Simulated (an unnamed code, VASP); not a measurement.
# MgSe: VASP beside the unnamed code

```
CELL_PARAMETERS angstrom
0.00000 2.97354 3.00328
2.97354 0.00000 3.00328
2.97354 2.97354 0.00000
ATOMIC_POSITIONS crystal
Mg 0.00000 0.00000 0.00000
Se 0.25000 0.25000 0.25000
```

Change from the starting cell: uniaxial_z strain +1.0%.

Alike in both runs: task single point; functional PBE; k mesh 8 × 8 × 8; occupations fermi-dirac, width 0.02 eV; no spin polarisation.

|  | VASP | unnamed code |
| --- | --- | --- |
| version | VASP 6.6.1 | unnamed code |
| potentials or method | VASP PAW PBE potentials, release 64 (Mg, Se) | plane waves, PAW |
| plane-wave cutoff (eV) | 600 | 420 |
| valence electrons in the cell | 8 | 26 |

```tsv
	VASP	unnamed code	unnamed code less VASP
gap on the k mesh at the Fermi level (eV)	2.59	2.59	+0.007
pressure (GPa)	0.6	0.7	+0.05
traceless stress, the component that is largest in VASP (GPa)	-0.12	-0.12	+0.001
```

VASP's potentials hold 8 valence electrons a cell and the unnamed code's 26, so a difference there can come from the potentials and not from the codes.

Run times:

|  | VASP | unnamed code |
| --- | --- | --- |
| wall time | not given | 1.9 s |
| run on | 1 core | 2 threads |
| processor | Intel Xeon 6975P-C (Granite Rapids) | AMD EPYC 7R13 (Zen 3) |
| launch command | `mpirun -np 1 vasp_std > vasp.out` | `dft run input.yaml --threads 2 --pin off --max-ram 29491MiB --backend cpu --events-out ev --progress --plain --runs-dir out` |

Each time is that of a single run on a host shared with other jobs, which can slow it. A run may also have computed things that aren't shown. The unnamed code was a development build. These times show the scale of the cost.
